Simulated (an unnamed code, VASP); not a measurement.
KTaO3: VASP beside the unnamed code

Contents of INCAR:

```
ALGO = Normal
EDIFF = 1E-6
ENCUT = 520
GGA = PE
ISIF = 2
ISMEAR = -1
LASPH = T
LCHARG = F
LREAL = F
LWAVE = F
NBANDS = 27
NELM = 60
PREC = Accurate
SIGMA = 0.02
```

KPOINTS

```
k-points
0
Gamma
  6 6 6
```

The input POSCAR:

```
KTaO3
1.0
    4.0699337251      0.0000000000      0.0000000000
    0.0000000000      4.0699337251      0.0000000000
    0.0000000000      0.0000000000      3.9633012870
K Ta O
1 1 3
Direct
    0.0000000000      0.0000000000      0.0000000000
    0.5000000000      0.5000000000      0.5000000000
    0.5000000000      0.5000000000      0.0000000000
    0.5000000000      0.0000000000      0.5000000000
    0.0000000000      0.5000000000      0.5000000000
```

Input for the unnamed code:

```yaml
crystal:
  lattice:
    - [4.0699337251, 0.0, 0.0]
    - [0.0, 4.0699337251, 0.0]
    - [0.0, 0.0, 3.963301287]
  atoms:
    - { symbol: K, position: [0.0, 0.0, 0.0] }
    - { symbol: Ta, position: [0.5, 0.5, 0.5] }
    - { symbol: O, position: [0.5, 0.5, 0.0] }
    - { symbol: O, position: [0.5, 0.0, 0.5] }
    - { symbol: O, position: [0.0, 0.5, 0.5] }
kpoints:
  mp_grid: { grid: [6, 6, 6] }
  band_path:
    path: [[0.0, 0.0, 0.0], [0.0, 0.5, 0.0], [0.5, 0.5, 0.0], [0.5, 0.5, 0.5]]
    npoints: 1
hamiltonian:
  xc: pbe
scf:
  occupations: { method: fermi_dirac, width: 0.02 }
  n_extra_bands: 5
output:
  forces: true
  stress: true
  eigenvalues: true
```

Change from the starting cell: epitaxial_xy strain +2.0%.

Alike in both runs: task single point; functional PBE; k mesh 6 × 6 × 6; occupations fermi-dirac, width 0.02 eV; no spin polarisation.

|  | VASP | unnamed code |
| --- | --- | --- |
| version | VASP 6.6.1 | unnamed code |
| potentials or method | VASP PAW PBE potentials, release 64 (K_sv, Ta_pv, O) | plane waves, PAW |
| plane-wave cutoff (eV) | 520 | 420 |
| valence electrons in the cell | 38 | 40 |

|  | VASP | unnamed code | unnamed code less VASP |
| --- | --- | --- | --- |
| gap on the k mesh at the Fermi level (eV) | 2.05 | 2.09 | +0.045 |
| pressure (GPa) | -0.5 | -1.1 | -0.57 |
| traceless stress, the component that is largest in VASP (GPa) | 6.17 | 6.07 | -0.097 |

VASP's potentials hold 38 valence electrons a cell and the unnamed code's 40, so a difference there can come from the potentials and not from the codes.

Neither program's run includes spin-orbit coupling.

Cost of the runs:

- unnamed code: 1.7 s of wall time on 2 threads of an AMD EPYC 7R13 (Zen 3), started by `dft run input.yaml --threads 2 --pin off --max-ram 29491MiB --backend cpu --events-out ev --progress --plain --runs-dir out`.

Each run was timed once on a host shared with other jobs, which can slow it. A time includes anything else that the run computed. The unnamed code was a development build. These times show the scale of the cost.
